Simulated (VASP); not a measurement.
A run of VASP 6.6.1 is set up as follows.

Contents of POSCAR:

```
Ag
1.0
    0.0000000000      2.0612188784      2.0612188784
    2.0612188784      0.0000000000      2.0612188784
    2.0612188784      2.0612188784      0.0000000000
Ag
1
Direct
    0.0000000000      0.0000000000      0.0000000000
```

File INCAR.step1:

```
PREC = Accurate
ENCUT = 550
ISMEAR = 0
SIGMA = 0.05
LREAL = False
LASPH = True
NELM = 120
NBANDS = 12
GGA = PE
ALGO = Normal
EDIFF = 1E-5
LWAVE = True
LCHARG = False
GGA_COMPAT = False
```

INCAR.step2

```
PREC = Accurate
ENCUT = 550
EDIFF = 1E-6
ISMEAR = 0
SIGMA = 0.05
LREAL = False
LASPH = True
NELM = 120
ALGO = Normal
ISIF = 2
LWAVE = False
LCHARG = False
METAGGA = R2SCAN
LMIXTAU = True
NBANDS = 12
ISTART = 1
GGA_COMPAT = False
```

Contents of KPOINTS:

```
regular mesh
0
Gamma
  18 18 18
```

Potentials or basis: VASP PAW PBE potentials, release 64 (Ag).

Run with:

```console
$ cat potpaw_PBE.64/Ag/POTCAR > POTCAR
$ cp INCAR.step1 INCAR
$ mpirun -np 1 vasp_std > vasp.out
$ cp INCAR.step2 INCAR
$ mpirun -np 1 vasp_std > vasp.out
```

What does it give for the pressure?

-1.3 GPa.

What does it give for the band gap on the k mesh?

Zero (an odd number of electrons rules out a gap without spin polarisation).

Caveat: the PAW data sets were made with another functional, which shifts forces and pressure a little.

Cost: the r2SCAN single point behind this took 1.7 min of wall time on one MPI rank of Intel Xeon 8481C. The host was shared with other jobs, which can slow a run.
